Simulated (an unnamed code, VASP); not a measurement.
## One calculation of Zn3CdTe4, two programs

File INCAR:

```
SYSTEM = Zn3CdTe4
PREC = Accurate ; ENCUT = 520
EDIFF = 1E-7 ; ISMEAR = 0
SIGMA = 0.1 ; LREAL = .FALSE.
LASPH = .TRUE. ; NELM = 100
ALGO = Normal ; ISIF = 2
LWAVE = .FALSE. ; LCHARG = .FALSE.
GGA = PE ; NBANDS = 46
```

KPOINTS

```
Automatic mesh
0
G
  4 2 2
  0 0 0
```

File POSCAR:

```
Zn3CdTe4
1.0
   -4.4380679000      0.0000000000      0.0000000000
    0.0000000000      0.0000000000     -6.2937749000
    0.0000000000     -8.8985008000      0.0000000000
Zn Cd Te
3 1 4
Direct
    0.0000000000      0.9996970000      0.2418090000
    0.5000000000      0.4991110000      0.0000000000
    0.0000000000      0.9996970000      0.7581910000
    0.5000000000      0.4991970000      0.5000000000
    0.5000000000      0.2405220000      0.2380190000
    0.0000000000      0.7424330000      0.0000000000
    0.5000000000      0.2405220000      0.7619810000
    0.0000000000      0.7788210000      0.5000000000
```

Input for the unnamed code:

```yaml
crystal:
  lattice:
    - [-4.4380679, 0.0, 0.0]
    - [0.0, 0.0, -6.2937749]
    - [0.0, -8.8985008, 0.0]
  atoms:
    - { symbol: Zn, position: [0.0, 0.999697, 0.241809] }
    - { symbol: Zn, position: [0.5, 0.499111, 0.0] }
    - { symbol: Zn, position: [0.0, 0.999697, 0.758191] }
    - { symbol: Cd, position: [0.5, 0.499197, 0.5] }
    - { symbol: Te, position: [0.5, 0.240522, 0.238019] }
    - { symbol: Te, position: [0.0, 0.742433, 0.0] }
    - { symbol: Te, position: [0.5, 0.240522, 0.761981] }
    - { symbol: Te, position: [0.0, 0.778821, 0.5] }
basis:
  ecutwfc: 420
kpoints:
  mp_grid: { grid: [4, 2, 2] }
hamiltonian:
  xc: pbe
scf:
  occupations: { method: gaussian, width: 0.1 }
  lower_state_search: "off"
output:
  forces: true
  stress: true
  eigenvalues: true
```

Alike in both runs: task single point; functional PBE; k mesh 4 × 2 × 2; occupations gaussian, width 0.1 eV; no spin polarisation.

```csv
,VASP,unnamed code
version,VASP 6.6.1,unnamed code
potentials or method,"VASP PAW PBE potentials, release 64 (Zn, Cd, Te)","scalar-relativistic, plane waves, PAW"
plane-wave cutoff (eV),520,420
valence electrons in the cell,72,120
```

|  | VASP | unnamed code | unnamed code less VASP |
| --- | --- | --- | --- |
| gap on the k mesh at the Fermi level (eV) | 0.86 | 0.87 | +0.001 |
| least direct gap on the mesh (eV) | 0.86 | 0.87 | +0.001 |
| pressure (GPa) | 0.2 | 0.1 | -0.09 |
| traceless stress, the component that is largest in VASP (GPa) | -0.22 | -0.22 | 0.000 |
| rms of the force components (eV/Å) | 0.006 | 0.005 | -0.0009 |

Atom by atom the forces differ by 0.002 eV/Å (rms over components). With one functional, cell and mesh, what is left measures potentials, basis and numerics. VASP's potentials hold 72 valence electrons a cell and the unnamed code's 120, so a difference there can come from the potentials and not from the codes.

The k mesh is coarse, so the values compare programs but aren't converged. Spin-orbit coupling is off throughout.

Cost of the runs:

|  | unnamed code | VASP |
| --- | --- | --- |
| wall time | 2.1 s | not given |
| run on | 4 threads | 1 core |
| processor | Intel Xeon 6975P-C (Granite Rapids) | AMD EPYC 9R45 (Zen 5) |
| launch command | `dft run input.yaml --threads 4 --pin off --max-ram 8192MiB --backend cpu --events-out ev --progress --plain --runs-dir out` | `mpirun -np 1 vasp_std > vasp.out` |

Each run was timed once on a shared host, so it is rough. A run may also have computed things that aren't shown. The unnamed code was a development build.
